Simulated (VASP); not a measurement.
The system is AlN (a cell with a defect).

```
Al N
1.0
     8.75544    0.00000    0.00000
     0.00000    8.75544    0.00000
     0.00000    0.00000    8.75544
Al N
31 31
Direct
  0.00046 0.00022 0.00084
  0.00272 0.00247 0.49852
  0.00273 0.49791 0.00309
  0.00336 0.49913 0.49975
  0.49815 0.00246 0.00306
  0.49937 0.00315 0.49975
  0.49936 0.49913 0.00376
  0.25042 0.25017 0.00054
  0.25516 0.25493 0.50207
  0.24714 0.75035 0.00483
  0.25137 0.74575 0.49655
  0.75058 0.24691 0.00484
  0.74599 0.25111 0.49657
  0.74878 0.74854 0.00220
  0.77127 0.77107 0.47419
  0.25041 0.99995 0.25079
  0.24715 0.00421 0.75096
  0.25517 0.50145 0.25554
  0.25135 0.49595 0.74635
  0.75059 0.00421 0.24753
  0.74877 0.00159 0.74915
  0.74599 0.49597 0.25171
  0.77130 0.47357 0.77171
  0.00018 0.25017 0.25080
  0.00443 0.24690 0.75096
  0.00443 0.75036 0.24752
  0.00185 0.74854 0.74915
  0.50167 0.25492 0.25552
  0.49621 0.25109 0.74638
  0.49620 0.74576 0.25172
  0.47379 0.77105 0.77164
  0.12480 0.12455 0.12517
  0.12371 0.12349 0.62450
  0.12372 0.62389 0.12410
  0.12437 0.62552 0.62612
  0.62411 0.12346 0.12407
  0.62577 0.12411 0.62613
  0.62575 0.62553 0.12472
  0.37464 0.37441 0.12507
  0.36617 0.36589 0.63737
  0.37550 0.87633 0.12298
  0.37339 0.87697 0.62436
  0.87659 0.37528 0.12296
  0.87718 0.37316 0.62438
  0.87462 0.87438 0.12478
  0.87325 0.87301 0.62633
  0.37464 0.12447 0.37503
  0.37551 0.12235 0.87694
  0.36619 0.63673 0.36652
  0.37337 0.62376 0.87759
  0.87659 0.12235 0.37589
  0.87461 0.12417 0.87499
  0.87719 0.62377 0.37376
  0.87326 0.62572 0.87362
  0.12471 0.37442 0.37504
  0.12259 0.37527 0.87693
  0.12260 0.87633 0.37587
  0.12443 0.87437 0.87499
  0.63702 0.36585 0.36645
  0.62399 0.37314 0.87759
  0.62399 0.87697 0.37376
  0.62595 0.87299 0.87359
```

Base run:

| Item | Value |
| --- | --- |
| Program | VASP 6.6.1 |
| Functional | PBEsol |
| Potentials or basis | VASP PAW PBE potentials, release 64 (Al, N) |
| Cutoff | 520 eV |
| k mesh | 1 × 1 × 1, shifted |
| Occupations | fermi-dirac, width 0.05 eV |
| Spin | no spin polarisation |

Its results: pressure 2.0 GPa; largest force 0.051 eV/Å.

Q: The run is repeated on the same cell with these changes: functional from PBEsol to r2SCAN; cutoff from 520 eV to 580 eV. What comes out?

A: Pressure 0.7 GPa; largest force 0.175 eV/Å.

Caveats: the PAW data sets were made with another functional, which shifts forces and pressure a little.

Wall-clock times with 62 atoms in the input: PBEsol single point, 2.6 min; r2SCAN single point, 8.7 min. They ran on one MPI rank of AMD EPYC 9R45 (Zen 5). Launch command: `mpirun -np 1 vasp_std > vasp.out`. Each time covers all that its run computed. The hosts were shared with other jobs.
